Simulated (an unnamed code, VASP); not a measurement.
Two plane-wave programs on Ta2Si

```
Ta Si
1.0
     4.64830    0.00000    0.00000
    -2.32415    4.02555    0.00000
     0.00000    0.00000    2.73113
Ta Si
2 1
Direct
  0.33333 0.66667 0.50000
  0.66667 0.33333 0.50000
  0.00000 0.00000 0.00000
```

Alike in both runs: functional PBE; k mesh 12 × 12 × 16; occupations gaussian, width 0.1 eV; no spin polarisation.

The unnamed code relaxed the structure, and its values are those at the end. VASP's run is a single point on that final structure, the one shown.

|  | VASP | unnamed code |
| --- | --- | --- |
| version | VASP 6.6.1 | unnamed code |
| potentials or method | VASP PAW PBE potentials, release 64 (Ta_pv, Si), cutoff 520 eV | scalar-relativistic, plane waves, PAW |
| valence electrons in the cell | 26 | 30 |

The unnamed code gave:

```
gap on the k mesh at the Fermi level (eV) : none
pressure (GPa)                            : 0.0
```

Q: Estimate VASP's values.

A: gap on the k mesh at the Fermi level (eV): none; pressure (GPa): 0.2.

A gap of «none» marks a metal or a gap that the smearing closes. The functional is the same, so the differences come from potentials, cutoffs and numerics. VASP's potentials hold 26 valence electrons a cell and the unnamed code's 30, so a difference there can come from the potentials and not from the codes.

Neither program's run includes spin-orbit coupling.

How long it took:

|  | unnamed code | VASP |
| --- | --- | --- |
| wall time | 45 s | not given |
| run on | 1 thread | 1 core |
| processor | Arm Neoverse V1 | Intel Xeon 6975P-C (Granite Rapids) |
| launch command | `dft run input.yaml --threads 1 --pin off --max-ram 2048MiB --backend cpu --events-out ev --progress --plain --runs-dir out` | `mpirun -np 1 vasp_std > vasp.out` |

Each run was timed once on a host shared with other jobs, which can slow it. The unnamed code's time covers its whole relaxation, of 4 steps. The unnamed code was a development build.
